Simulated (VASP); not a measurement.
# WS2 in VASP: further runs

Runs on WS2. Level: PBEsol. Tasks: relaxation of the atoms, single point.

Program: VASP 6.6.1. These are calculated values, not measurements. Logs are shortened: lines on timing, memory, paths and dates and some standing lists are left out, and cuts for length are marked.

## 1. The cell of the first run

It takes space group P6_3/mmc (No. 194, hexagonal). Conventional cell: a = 3.146 Å, b = 3.146 Å, c = 11.942 Å, α = 90.00°, β = 90.00°, γ = 120.00°. W (site symmetry -6m2) has 6 S at 2.38 Å and 6 W at 3.15 Å within 3.2 Å. Within 3.2 Å of S (site symmetry 3m) lie 3 W at 2.38 Å and 7 S at 3.06 to 3.15 Å.

## 2. Relaxation of the atoms, PBEsol (strain along c alone, the other axes held: -6.0 %)

File INCAR:

```
SYSTEM = WS2
  ALGO = Normal
  EDIFF = 1E-6
  EDIFFG = -0.008
  ENCUT = 520
  GGA = PS
  IBRION = 2
  ISIF = 2
  ISMEAR = 0
  LASPH = .True.
  LCHARG = .False.
  LREAL = .False.
  LWAVE = .False.
  NELM = 100
  NSW = 60
  PREC = Accurate
  SIGMA = 0.02
```

File KPOINTS:

```
k-points
0
Gamma
  12 12 2
  0 0 0
```

File POSCAR:

```
WS2
1.0
    3.1460836903      0.0000000000      0.0000000000
   -1.5730418452      2.7245883983      0.0000000000
    0.0000000000      0.0000000000     11.9423297481
W S
2 4
Direct
    0.3333333333      0.6666666667      0.2500000000
    0.6666666667      0.3333333333      0.7500000000
    0.3333333333      0.6666666667      0.6216775634
    0.6666666667      0.3333333333      0.1216775634
    0.3333333333      0.6666666667      0.8783224366
    0.6666666667      0.3333333333      0.3783224366
```

Potentials or basis: VASP PAW PBE potentials, release 64 (W_sv, S).

Run with:

```bash
> cat potpaw_PBE.64/W_sv/POTCAR potpaw_PBE.64/S/POTCAR > POTCAR
> mpirun -np 1 vasp_std > vasp.out
```

OUTCAR:

```text
SYSTEM = WS2
   EDIFF = 1E-6
   EDIFFG = -0.008
   ENCUT = 520
   GGA = PS
   IBRION = 2
   ISIF = 2
   ISMEAR = 0
   LASPH = .True.
   LREAL = .False.
   NELM = 100
   NSW = 60
   PREC = Accurate

 ion  position               nearest neighbor table
   1  0.333  0.667  0.250-   4 2.38   6 2.38   4 2.38   6 2.38   4 2.38   6 2.38
   2  0.667  0.333  0.750-   3 2.38   5 2.38   3 2.38   5 2.38   3 2.38   5 2.38
   3  0.333  0.667  0.622-   2 2.38   2 2.38   2 2.38
   4  0.667  0.333  0.122-   1 2.38   1 2.38   1 2.38
   5  0.333  0.667  0.878-   2 2.38   2 2.38   2 2.38
   6  0.667  0.333  0.378-   1 2.38   1 2.38   1 2.38

  LATTYP: Found a hexagonal cell.
 ALAT       =     3.1460836903
 C/A-ratio  =     3.7959351765

  Lattice vectors:

 A1 = (   3.1460836903,   0.0000000000,   0.0000000000)
 A2 = (  -1.5730418452,   2.7245883983,   0.0000000000)
 A3 = (   0.0000000000,   0.0000000000,  11.9423297481)

Analysis of symmetry for initial positions (statically):
=====================================================================
 Subroutine PRICEL returns:
 Original cell was already a primitive cell.

 Routine SETGRP: Setting up the symmetry group for a
 hexagonal supercell.

 Subroutine GETGRP returns: Found 24 space group operations
 (whereof 12 operations were pure point group operations)
 out of a pool of 24 trial point group operations.

The static configuration has the point symmetry D_3d.
 The point group associated with its full space group is D_6h.

Analysis of symmetry for dynamics (positions and initial velocities):
=====================================================================
 Subroutine PRICEL returns:
 Original cell was already a primitive cell.

 Routine SETGRP: Setting up the symmetry group for a
 hexagonal supercell.

 Subroutine GETGRP returns: Found 24 space group operations
 (whereof 12 operations were pure point group operations)
 out of a pool of 24 trial point group operations.

The dynamic configuration has the point symmetry D_3d.
 The point group associated with its full space group is D_6h.

 Subroutine INISYM returns: Found 24 space group operations
 (whereof 12 operations are pure point group operations),
 and found     1 'primitive' translations

----------------------------------------------------------------------------------------

                                     Primitive cell

  volume of cell :     102.3671
[... 105 lines left out ...]
   POTIM  = 0.5000    time-step for ionic-motion
   TEBEG  =    0.0;   TEEND  =   0.0 temperature during run
   PSTRESS=    0.0 pullay stress
   NELECT =      52.0000    total number of electrons
   NUPDOWN=      -1.0000    fix difference up-down
   EMIN   =  10.00;   EMAX   =-10.00  energy-range for DOS
   EFERMI =   0.00;   METHOD = LEGACY
   ISMEAR =     0;   SIGMA  =   0.02  broadening in eV -4-tet -1-fermi 0-gaus
   EFERMI_NEDOS =   21; number of points for ismear=-14 and -15
   IALGO  =     38    algorithm
   IMIX   =      4    mixing-type and parameters
     AMIX     =   0.40;   BMIX     =  1.00
     AMIX_MAG =   1.60;   BMIX_MAG =  1.00
  volume/ion in A,a.u.               =      17.06       115.13
  Fermi-wavevector in a.u.,A,eV,Ry     =   1.306239  2.468433 23.215069  1.706259
  Thomas-Fermi vector in A             =   2.437054
   LORBIT       =      0    0 simple, 1 ext, 2 COOP (PROOUT), +10 PAW based schemes
   GGA     = PS    functional components
   LHFCALC =     F    Hartree Fock is set to
   AEXX    =    0.0000 exact exchange contribution
   IVDW    =     0    specifies the selected vdW correction
   LEPSILON=     F    determine dielectric tensor
   LRPA    =     F    only Hartree local field effects (RPA)
 conjugate gradient relaxation of ions
 non-spin polarized calculation
 Gauss-broadening in eV      SIGMA  =   0.02
  energy-cutoff  :      520.00
  volume of cell :      102.37
 maximum number of plane-waves:      2790
 NGX is ok and might be reduce to    24
   NGX = 11   NGY = 11   NGZ = 45

--------------------------------------- Ionic step        1  -------------------------------------------

 number of electron      51.9999994 magnetization

 Free energy of the ion-electron system (eV)
  ---------------------------------------------------
  ext. energy  EPLUGINS =         0.00000000
  ---------------------------------------------------
  free energy    TOTEN  =       -50.46794149 eV

  energy without entropy =      -50.46794149  energy(sigma->0) =      -50.46794149

------------------------ aborting loop because EDIFF is reached ----------------------------------------

  FORCE on cell =-STRESS in cart. coord.  units (eV):
  Direction    XX          YY          ZZ          XY          YZ          ZX
  --------------------------------------------------------------------------------------
  -------------------------------------------------------------------------------------
  Total        1.9124358      1.9124358      5.5758473     -0.0000000      0.0000000     -0.0000000
  in kB       29.9321023     29.9321023     87.2692455     -0.0000000      0.0000000     -0.0000000
  external PRESSURE =      49.0444834 kB  Pullay stress =       0.0000000 kB
[... 67 lines left out ...]
--------------------------------------- Ionic step        3  -------------------------------------------

 number of electron      51.9999989 magnetization

 Free energy of the ion-electron system (eV)
  ---------------------------------------------------
  ext. energy  EPLUGINS =         0.00000000
  ---------------------------------------------------
  free energy    TOTEN  =       -50.51031568 eV

  energy without entropy =      -50.51031568  energy(sigma->0) =      -50.51031568

 E-fermi :   8.2733     XC(G=0): -11.3760

 val. band max:        8.0015424396   @ k =   0.0000   0.0000   0.0000
 cond. band min:       8.7793064324   @ k =   0.1667   0.1667   0.0000
 fundamental gap:      0.7777639928
 Fermi energy:         8.2732930072

 k-point     1 :       0.0000    0.0000    0.0000
  band No.  band energies     occupation
      1     -66.6692      2.00000
      2     -66.6691      2.00000
      3     -30.9486      2.00000
      4     -30.9485      2.00000
      5     -30.7577      2.00000
      6     -30.7577      2.00000
[... 805 lines left out ...]
     30       9.8953      0.00000
     31      11.1792      0.00000

 [... further k-points ...]

------------------------ aborting loop because EDIFF is reached ----------------------------------------

  FORCE on cell =-STRESS in cart. coord.  units (eV):
  Direction    XX          YY          ZZ          XY          YZ          ZX
  --------------------------------------------------------------------------------------
  -------------------------------------------------------------------------------------
  Total        0.3669968      0.3669968      1.7189699     -0.0000000      0.0000000      0.0000000
  in kB        5.7439765      5.7439765     26.9041089     -0.0000000      0.0000000      0.0000000
  external PRESSURE =      12.7973540 kB  Pullay stress =       0.0000000 kB
[... 21 lines left out ...]
  FREE ENERGIE OF THE ION-ELECTRON SYSTEM (eV)
  ---------------------------------------------------
  free  energy   TOTEN  =       -50.5103156780 eV

  energy  without entropy=      -50.5103156780  energy(sigma->0) =      -50.51031568

 reached required accuracy - stopping structural energy minimisation
```

OSZICAR:

```text
N       E                     dE             d eps       ncg     rms          rms(c)
DAV:   1     0.525753819394E+03    0.52575E+03   -0.28935E+04  2620   0.169E+03
DAV:   2    -0.164517489180E+02   -0.54221E+03   -0.53130E+03  2750   0.457E+02
[... 24 lines left out ...]
       N       E                     dE             d eps       ncg     rms          rms(c)
DAV:   1    -0.505102493755E+02   -0.94095E-04   -0.17075E-02  2433   0.509E-01    0.135E-01
DAV:   2    -0.505103174696E+02   -0.68094E-04   -0.82735E-04  2850   0.129E-01    0.595E-02
DAV:   3    -0.505103157488E+02    0.17207E-05   -0.12884E-05  2560   0.208E-02    0.400E-02
DAV:   4    -0.505103164050E+02   -0.65613E-06   -0.11084E-05  2543   0.161E-02    0.104E-02
DAV:   5    -0.505103156780E+02    0.72695E-06   -0.21163E-06  1801   0.848E-03
   3 F= -.50510316E+02 E0= -.50510316E+02  d E =-.423742E-01
```

Run time: 2.6 min. Hardware: 1 thread of Intel Xeon Platinum 8488C (Sapphire Rapids), shared host; peak memory 0.28 GiB.

Results:

```
Free energy               : -50.5103 eV
Energy gained by relaxing : 7.1 meV/atom
Ionic steps               : 3
Pressure after relaxing   : 1.3 GPa
Band gap on the k mesh    : 0.78 eV (least direct gap 1.81 eV)
```

Stress tensor (GPa, compression positive):
```
0.57 0.00 0.00
0.00 0.57 0.00
0.00 0.00 2.69
```

Step by step:
```
step  energy change (eV)  largest force (eV/Å)  pressure (GPa)
   1              0.0000                0.6877            4.90
   2             -0.0422                0.0406            1.07
   3             -0.0424                0.0003            1.28
```

Final structure:
```cif
data_structure
_symmetry_space_group_name_H-M 'P 1'
_symmetry_Int_Tables_number 1
_cell_length_a 3.1461
_cell_length_b 3.1461
_cell_length_c 11.9423
_cell_angle_alpha 90.000
_cell_angle_beta 90.000
_cell_angle_gamma 120.000
_cell_volume 102.37
loop_
_atom_site_label
_atom_site_type_symbol
_atom_site_fract_x
_atom_site_fract_y
_atom_site_fract_z
_atom_site_occupancy
W1 W 0.33333 0.66667 0.25000 1
W2 W 0.66667 0.33333 0.75000 1
S1 S 0.33333 0.66667 0.61906 1
S2 S 0.66667 0.33333 0.11906 1
S3 S 0.33333 0.66667 0.88094 1
S4 S 0.66667 0.33333 0.38094 1
```

Caveat: the cell differs from its parent crystal (strain along c alone, the other axes held: -6.0 %); the PAW data sets were made with another functional, which shifts forces and pressure a little; spin-orbit coupling is left out, which moves the levels of the heavy elements. A k mesh can miss the band edges.

## 3. Single point, PBEsol

This run uses another cell than the first one, of 18.58 Å³/atom.

File INCAR:

```
ALGO = Normal ; EDIFF = 1E-6
ENCUT = 500 ; GGA = PS
GGA_COMPAT = F ; ISIF = 2
ISMEAR = 0 ; LASPH = T
LCHARG = T ; LELF = T
LREAL = F ; LVHAR = T
LWAVE = F ; NBANDS = 35
NELM = 120 ; PREC = Accurate
SIGMA = 0.02
```

File KPOINTS:

```
k-points
0
Gamma
  12 12 2
```

File POSCAR:

```
WS2
1.0
    3.2719270355     -0.0009363266      0.0000000000
   -1.6367354157      2.7003576973      0.0000000000
    0.0000000000      0.0000000000     12.6197189422
W S
2 4
Direct
    0.3340677933      0.6681760728      0.2500000000
    0.6659322067      0.3318239272      0.7500000000
    0.3295123068      0.6588983563      0.6272090290
    0.6704876932      0.3411016437      0.1272090290
    0.3295123068      0.6588983563      0.8727909710
    0.6704876932      0.3411016437      0.3727909710
```

Potentials or basis: VASP PAW PBE potentials, release 64 (W_sv, S).

Run with:

```bash
> cat potpaw_PBE.64/W_sv/POTCAR potpaw_PBE.64/S/POTCAR > POTCAR
> mpirun -np 1 vasp_std > vasp.out
```

OUTCAR:

```text
EDIFF = 1E-6
   ENCUT = 500
   GGA = PS
   ISIF = 2
   ISMEAR = 0
   LASPH = T
   LREAL = F
   NELM = 120
   PREC = Accurate

 ion  position               nearest neighbor table
   1  0.334  0.668  0.250-   4 2.39   6 2.39   4 2.42   6 2.42   4 2.42   6 2.42
   2  0.666  0.332  0.750-   3 2.39   5 2.39   3 2.42   5 2.42   3 2.42   5 2.42
   3  0.330  0.659  0.627-   2 2.39   2 2.42   2 2.42
   4  0.670  0.341  0.127-   1 2.39   1 2.42   1 2.42
   5  0.330  0.659  0.873-   2 2.39   2 2.42   2 2.42
[... 1127 lines left out ...]
  -------------------------------------------------------------------------------------
  Total       -5.4213725      0.0952376      0.0911748      0.0373024      0.0000000      0.0000000
  in kB      -77.9149102      1.3687358      1.3103460      0.5361028      0.0000000      0.0000000
  external PRESSURE =     -25.0786095 kB  Pullay stress =       0.0000000 kB

 VOLUME and BASIS-vectors are now :
 -----------------------------------------------------------------------------
  energy-cutoff  :      500.00
  volume of cell :      111.48
      direct lattice vectors                 reciprocal lattice vectors
     3.271927036 -0.000936327  0.000000000     0.305683309  0.185280157  0.000000000
    -1.636735416  2.700357697  0.000000000     0.000105993  0.370385554  0.000000000
     0.000000000  0.000000000 12.619718942     0.000000000  0.000000000  0.079241067

 POSITION                                       TOTAL-FORCE (eV/Angst)
 -----------------------------------------------------------------------------------
     -0.00058      1.80400      3.15493         0.000345     -0.001433     -0.000000
      1.63577      0.89542      9.46479        -0.000345      0.001433      0.000000
     -0.00030      1.77895      7.91520         0.000160     -0.000646     -0.020360
      1.63549      0.92047      1.60534        -0.000160      0.000646     -0.020360
     -0.00030      1.77895     11.01438         0.000160     -0.000646      0.020360
      1.63549      0.92047      4.70452        -0.000160      0.000646      0.020360
 -----------------------------------------------------------------------------------
    total drift:                               -0.000000     -0.000000     -0.000000

  FREE ENERGIE OF THE ION-ELECTRON SYSTEM (eV)
  ---------------------------------------------------
  free  energy   TOTEN  =       -50.4432748582 eV

  energy  without entropy=      -50.4432748582  energy(sigma->0) =      -50.44327486
```

OSZICAR:

```text
N       E                     dE             d eps       ncg     rms          rms(c)
DAV:   1     0.496547112765E+03    0.49655E+03   -0.27826E+04 11400   0.143E+03
DAV:   2    -0.211864543811E+02   -0.51773E+03   -0.50004E+03 12063   0.399E+02
DAV:   3    -0.523480997564E+02   -0.31162E+02   -0.30654E+02 12860   0.939E+01
DAV:   4    -0.530996514784E+02   -0.75155E+00   -0.74824E+00 12679   0.152E+01
DAV:   5    -0.531154984204E+02   -0.15847E-01   -0.15836E-01 12557   0.233E+00    0.381E+01
DAV:   6    -0.508168369442E+02    0.22987E+01   -0.79069E+00 11889   0.187E+01    0.159E+01
DAV:   7    -0.505786260352E+02    0.23821E+00   -0.23695E+00 11355   0.792E+00    0.647E+00
DAV:   8    -0.504451109224E+02    0.13352E+00   -0.36387E-01 11910   0.408E+00    0.193E+00
DAV:   9    -0.504455941170E+02   -0.48319E-03   -0.44337E-02 13062   0.108E+00    0.101E+00
DAV:  10    -0.504437060415E+02    0.18881E-02   -0.21622E-02 12121   0.942E-01    0.400E-01
DAV:  11    -0.504432759401E+02    0.43010E-03   -0.38813E-03 11256   0.377E-01    0.184E-01
DAV:  12    -0.504432532242E+02    0.22716E-04   -0.16289E-04 11673   0.783E-02    0.566E-02
DAV:  13    -0.504432720201E+02   -0.18796E-04   -0.20594E-05 12252   0.259E-02    0.453E-02
DAV:  14    -0.504432752620E+02   -0.32419E-05   -0.16100E-05 10521   0.227E-02    0.229E-02
DAV:  15    -0.504432748582E+02    0.40389E-06   -0.28313E-06  9381   0.116E-02
   1 F= -.50443275E+02 E0= -.50443275E+02  d E =-.836764E-94
```

stdout:

```text
POSCAR found type information on POSCAR W S
 POSCAR found :  2 types and       6 ions
 scaLAPACK will be used
 -----------------------------------------------------------------------------
|                                                                             |
|                                                                             |
|     You enforced a specific xc type in the INCAR file but a different       |
|     I HOPE YOU KNOW WHAT YOU ARE DOING!                                     |
|                                                                             |
 -----------------------------------------------------------------------------

 LDA part: xc-table for (Slater+PW92), standard interpolation
 POSCAR, INCAR and KPOINTS ok, starting setup
 FFT: planning ... GRIDC
 FFT: planning ... GRID_SOFT
 FFT: planning ... GRID
 WAVECAR not read
 entering main loop
```

Wall time 7.8 min (1 thread of Oxide Virtual Turin-like, shared host); peak memory 0.5 GiB.

Results:

```yaml
Free_energy: -50.4433 eV
Pressure: -2.5 GPa
Largest_force: 0.020 eV/Å
Band_gap_on_the_k_mesh: 1.06 eV (least direct gap 1.65 eV)
```

Forces in eV/Å, atoms in the order of the input:
```
W    0.000 -0.001  0.000
W    0.000  0.001  0.000
S    0.000 -0.001 -0.020
S    0.000  0.001 -0.020
S    0.000 -0.001  0.020
S    0.000  0.001  0.020
```

Caveat: the stress differs along the axes, from -8 to 0 GPa; the PAW data sets were made with another functional, which shifts forces and pressure a little; spin-orbit coupling is left out, which moves the levels of the heavy elements; this functional lacks dispersion, which binds layers or chains, so the pressure and a relaxed spacing across them are unreliable. A k mesh can miss the band edges.

[end of part 1 of 2]
